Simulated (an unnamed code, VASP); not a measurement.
## Tl: VASP beside the unnamed code

Contents of INCAR:

```
SYSTEM = Tl
ALGO     = Fast           ! electronic algorithm
EDIFF    = 1E-7           ! SCF threshold, eV
ENCUT    = 520            ! plane-wave cutoff, eV
GGA      = PE             ! functional
ISIF     = 2              ! what is computed and relaxed
ISMEAR   = 0              ! smearing method
IVDW     = 12             ! dispersion correction
LASPH    = .TRUE.         ! aspherical terms in the spheres
LCHARG   = .FALSE.        ! write CHGCAR
LREAL    = .FALSE.        ! projectors in reciprocal space
LWAVE    = .FALSE.        ! write WAVECAR
NBANDS   = 12             ! bands
NELM     = 100            ! most SCF steps
PREC     = Accurate       ! precision mode
SIGMA    = 0.15           ! smearing width, eV
```

File KPOINTS:

```
k-points
0
G
  20 20 20
  0 0 0
```

Contents of POSCAR:

```
Tl
1.0
   -2.0490500196      2.0490500196      1.7416925167
    2.0490500196     -2.0490500196      1.7416925167
    2.0490500196      2.0490500196     -1.7416925167
Tl
1
Direct
    0.0000000000      0.0000000000      0.0000000000
```

Input for the unnamed code:

```yaml
crystal:
  lattice:
    - [-2.0490500196, 2.0490500196, 1.7416925167]
    - [2.0490500196, -2.0490500196, 1.7416925167]
    - [2.0490500196, 2.0490500196, -1.7416925167]
  atoms:
    - { symbol: Tl, position: [0.0, 0.0, 0.0] }
basis:
  ecutwfc: 420
kpoints:
  mp_grid: { grid: [20, 20, 20] }
hamiltonian:
  xc: pbe
  dispersion: d3bj
scf:
  occupations: { method: gaussian, width: 0.15 }
output:
  forces: true
  stress: true
  eigenvalues: true
```

Alike in both runs: task single point; functional PBE; dispersion D3(BJ); k mesh 20 × 20 × 20; occupations gaussian, width 0.15 eV; no spin polarisation.

|  | VASP | unnamed code |
| --- | --- | --- |
| version | VASP 6.6.1 | unnamed code |
| potentials or method | VASP PAW PBE potentials, release 64 (Tl_d) | scalar-relativistic, plane waves, PAW |
| plane-wave cutoff (eV) | 520 | 420 |
| valence electrons in the cell | 13 | 13 |

|  | VASP | unnamed code | unnamed code less VASP |
| --- | --- | --- | --- |
| gap on the k mesh at the Fermi level (eV) | none | none | - |
| pressure (GPa) | 0.4 | 0.5 | +0.05 |
| traceless stress, the component that is largest in VASP (GPa) | 1.02 | 1.01 | -0.005 |

A gap of «none» marks a metal or a gap that the smearing closes.

Spin-orbit coupling is off throughout.
